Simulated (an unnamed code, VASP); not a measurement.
# One calculation of K, two programs

Contents of POSCAR:

```
K
1.0
    4.5259614645      0.0000000000      0.0000000000
    0.0000000000      4.5259614645      0.0000000000
    0.0000000000      0.0000000000      4.0949175155
K
1
Direct
    0.0000000000      0.0000000000      0.0000000000
```

INCAR.step1

```
PREC = Accurate
ENCUT = 520
ISMEAR = 0
SIGMA = 0.15
LREAL = False
LASPH = True
NELM = 80
NBANDS = 10
GGA = PE
ALGO = Normal
EDIFF = 1E-4
LWAVE = True
LCHARG = False
```

File INCAR.step2:

```
PREC = Accurate
ENCUT = 520
EDIFF = 1E-7
ISMEAR = 0
SIGMA = 0.15
LREAL = False
LASPH = True
NELM = 80
ALGO = Normal
ISIF = 2
LWAVE = False
LCHARG = False
METAGGA = R2SCAN
LMIXTAU = True
NBANDS = 10
ISTART = 1
```

Contents of KPOINTS:

```
regular mesh
0
Gamma
  12 12 12
```

Input for the unnamed code:

```yaml
crystal:
  lattice:
    - [4.5259614645, 0.0, 0.0]
    - [0.0, 4.5259614645, 0.0]
    - [0.0, 0.0, 4.0949175155]
  atoms:
    - { symbol: K, position: [0.0, 0.0, 0.0] }
basis:
  ecutwfc: 500
kpoints:
  mp_grid: { grid: [12, 12, 12] }
hamiltonian:
  xc: r2scan
scf:
  occupations: { method: gaussian, width: 0.15 }
output:
  forces: true
  stress: true
  eigenvalues: true
```

Change from the starting cell: strain +0.050 along x and y, -0.050 along z, atoms carried along.

Alike in both runs: task single point; functional r2SCAN; k mesh 12 × 12 × 12; occupations gaussian, width 0.15 eV; no spin polarisation.

|  | VASP | unnamed code |
| --- | --- | --- |
| version | VASP 6.6.1 | unnamed code |
| potentials or method | VASP PAW PBE potentials, release 64 (K_sv) | scalar-relativistic, plane waves, PAW |
| plane-wave cutoff (eV) | 520 | 500 |
| valence electrons in the cell | 9 | 9 |

|  | VASP | unnamed code | unnamed code less VASP |
| --- | --- | --- | --- |
| gap on the k mesh at the Fermi level (eV) | none | none | - |
| pressure (GPa) | -0.1 | -0.1 | +0.02 |
| traceless stress, the component that is largest in VASP (GPa) | 0.65 | 0.64 | -0.002 |

VASP's potentials were made for PBE, not for r2SCAN. A gap of «none» marks a metal or a gap that the smearing closes.
